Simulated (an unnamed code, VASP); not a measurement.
C: VASP beside the unnamed code

The input INCAR:

```
SYSTEM = C
ALGO     = Normal         ! electronic algorithm
EDIFF    = 1E-6           ! SCF threshold, eV
ENCUT    = 520            ! plane-wave cutoff, eV
GGA      = PE             ! functional
ISIF     = 2              ! what is computed and relaxed
ISMEAR   = 0              ! smearing method
LASPH    = .True.         ! aspherical terms in the spheres
LCHARG   = .False.        ! write CHGCAR
LREAL    = .False.        ! projectors in reciprocal space
LWAVE    = .False.        ! write WAVECAR
NBANDS   = 16             ! bands
NELM     = 100            ! most SCF steps
PREC     = Accurate       ! precision mode
SIGMA    = 0.15           ! smearing width, eV
```

Contents of KPOINTS:

```
k-points
0
Gamma
  18 18 6
  0 0 0
```

POSCAR

```
C
1.0
    1.3196064893     -1.9865213371      0.0000000000
    1.3196064893      1.9865213371      0.0000000000
    0.0000000000      0.0000000000      8.7070207245
C
4
Direct
    0.0833329406      0.9166670594      0.7503043452
    0.5833329406      0.4166670594      0.2496956548
    0.9166670594      0.0833329406      0.2496956548
    0.4166670594      0.5833329406      0.7503043452
```

Input for the unnamed code:

```yaml
crystal:
  lattice:
    - [1.3196064893, -1.9865213371, 0.0]
    - [1.3196064893, 1.9865213371, 0.0]
    - [0.0, 0.0, 8.7070207245]
  atoms:
    - { symbol: C, position: [0.0833329406, 0.9166670594, 0.7503043452] }
    - { symbol: C, position: [0.5833329406, 0.4166670594, 0.2496956548] }
    - { symbol: C, position: [0.9166670594, 0.0833329406, 0.2496956548] }
    - { symbol: C, position: [0.4166670594, 0.5833329406, 0.7503043452] }
basis:
  ecutwfc: 520.0
kpoints:
  mp_grid: { grid: [18, 18, 6] }
hamiltonian:
  xc: pbe
  pseudopotentials: { kind: paw, paw: { folder: soft_1 } }
scf:
  occupations: { method: gaussian, width: 0.15 }
output:
  forces: true
  stress: true
  eigenvalues: true
```

Change from the starting cell: normal strain along x +0.0700, normal strain along y -0.0700.

Alike in both runs: task single point; functional PBE; k mesh 18 × 18 × 6; occupations gaussian, width 0.15 eV; no spin polarisation.

|  | VASP | unnamed code |
| --- | --- | --- |
| version | VASP 6.6.1 | unnamed code |
| potentials or method | VASP PAW PBE potentials, release 64 (C) | scalar-relativistic, plane waves, PAW |
| plane-wave cutoff (eV) | 520 | 520 |
| valence electrons in the cell | 16 | 16 |

|  | VASP | unnamed code | unnamed code less VASP |
| --- | --- | --- | --- |
| gap on the k mesh at the Fermi level (eV) | 0.39 | 0.39 | +0.006 |
| least direct gap on the mesh (eV) | 0.39 | 0.39 | +0.006 |
| pressure (GPa) | 6.1 | 5.8 | -0.33 |
| traceless stress, the component that is largest in VASP (GPa) | 53.05 | 52.72 | -0.330 |
| rms of the force components (eV/Å) | 1.377 | 1.363 | -0.0138 |

Atom by atom the forces differ by 0.014 eV/Å (rms over components).

How long it took:

|  | VASP | unnamed code |
| --- | --- | --- |
| wall time | not given | 10 s |
| run on | 1 core | 2 threads |
| processor | Intel Xeon 6975P-C (Granite Rapids) | Arm Neoverse V1 |
| launch command | `mpirun -np 1 vasp_std > vasp.out` | `dft run input.yaml --threads 2 --pin off --max-ram 4096MiB --backend cpu --events-out ev --progress --plain --runs-dir out` |

Each time is that of a single run on a shared host, so it is rough. A time includes anything else that the run computed. The unnamed code was a development build.
